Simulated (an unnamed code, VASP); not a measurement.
Au: VASP beside the unnamed code

```
Au
1.0
     0.00000    2.06215    2.06215
     2.06215    0.00000    2.06215
     2.06215    2.06215    0.00000
Au
1
Cartesian
  0.0000 0.0000 0.0000
```

Alike in both runs: functional r2SCAN; k mesh 18 × 18 × 18; occupations fermi-dirac, width 0.1 eV; no spin polarisation.

The unnamed code relaxed the structure, and its values are those at the end. VASP's run is a single point on that final structure, the one shown.

```csv
,VASP,unnamed code
version,VASP 6.6.1,unnamed code
potentials or method,"VASP PAW PBE potentials, release 64 (Au)","PAW with the unnamed code's default frozen-core files, scalar-relativistic"
plane-wave cutoff (eV),550,500
valence electrons in the cell,11,19
```

```tsv
	VASP	unnamed code	unnamed code less VASP
pressure (GPa)	0.3	0.0	-0.28
```

VASP's potentials were made for PBE, not for r2SCAN. VASP's potentials hold 11 valence electrons a cell and the unnamed code's 19, so a difference there can come from the potentials and not from the codes.

Spin-orbit coupling is off throughout.

How long it took:

- unnamed code: 7.7 s of wall time on 2 threads of an Intel Xeon 6975P-C (Granite Rapids), started by `dft run input.yaml --threads 2 --pin off --max-ram 4096MiB --backend cpu --events-out ev --progress --plain --runs-dir out`.

Each run was timed once on a shared host, so it is rough. The unnamed code's time covers its whole relaxation, of 5 steps. The unnamed code was a development build.
